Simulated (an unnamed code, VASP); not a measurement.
# Au in VASP and in the unnamed code

```
Au
1.0
     2.91921    0.00000    0.00000
    -1.45960    2.52811    0.00000
     0.00000    0.00000    4.91232
Au
2
Direct
  0.33333 0.66667 0.75000
  0.66667 0.33333 0.25000
```

Change from the starting cell: volume scaled by 1.02, ions relaxed.

Alike in both runs: functional PBE; k mesh 18 × 18 × 10; occupations fermi-dirac, width 0.05 eV; no spin polarisation.

The unnamed code relaxed the structure, and its values are those at the end. VASP's run is a single point on that final structure, the one shown.

|  | VASP | unnamed code |
| --- | --- | --- |
| version | VASP 6.6.1 | unnamed code |
| potentials or method | VASP PAW PBE potentials, release 64 (Au) | plane-wave PAW, scalar-relativistic |
| plane-wave cutoff (eV) | 500 | 420 |
| valence electrons in the cell | 22 | 38 |

The unnamed code gave:

```
pressure (GPa) : -0.8
```

What did VASP give for the same quantities?

Pressure (GPa): -1.0.

VASP's potentials hold 22 valence electrons a cell and the unnamed code's 38, so a difference there can come from the potentials and not from the codes. The unnamed code's warnings: stress scf threshold loose.

Neither program's run includes spin-orbit coupling.

Cost of the runs:

- unnamed code: 22 s of wall time on 1 thread of an Intel Xeon at 2.5 GHz (Skylake/Cascade Lake), started by `dft run input.yaml --threads 1 --pin off --max-ram 3072MiB --backend cpu --events-out ev --progress --plain --runs-dir out`.

Each run was timed once on a host shared with other jobs, which can slow it. The unnamed code's time covers its whole relaxation. The unnamed code was a development build.
